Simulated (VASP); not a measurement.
Runs of VASP 6.6.1 on Ir. The structure is that of space group Fm-3m (No. 225), or close to it. The cells are those of the table. 

| task | cell | gap on the mesh (eV) | pressure (GPa) |
| --- | --- | --- | --- |
| single point | a = 2.713 Å, angles 60.0°, 1 atom | none | (a) |
| single point | a = 2.695 Å, angles 60.0°, 1 atom | none | 12.9 |
| single point | a = 2.717 Å, angles 60.0°, 1 atom | none | 2.5 |
| relaxation of cell and atoms | relaxed from a = 2.709 Å, angles 60.0°, 1 atom | none | 0.0 |

Alike in all rows: level r2SCAN; potentials or basis VASP PAW PBE potentials, release 64 (Ir); no spin polarisation; k mesh 12 × 12 × 12; cutoff (eV) 550; smearing methfessel-paxton 0.1 eV.

Question: Fill in the values left out.

Answer: (a) 4.6.

Caveats: the PAW data sets were made with another functional, which shifts forces and pressure a little; spin-orbit coupling is left out, which moves the levels of the heavy elements; the cell stands under pressure (at least some runs).

A k mesh can miss the band edges, and the runs leave out spin-orbit coupling on Ir.

A gap of «none» marks levels without a gap at the run's occupations.

Wall-clock times: r2SCAN single point (3 runs), 32 to 83 s each; r2SCAN cell relaxation, 2.6 min. They ran on one MPI rank of Intel Xeon (Emerald Rapids) or Intel Xeon 8481C. Launch command: `mpirun -np 1 vasp_std > vasp.out`. The times give a sense of scale, and aren't a controlled comparison. The hosts were shared, so the times are rough.
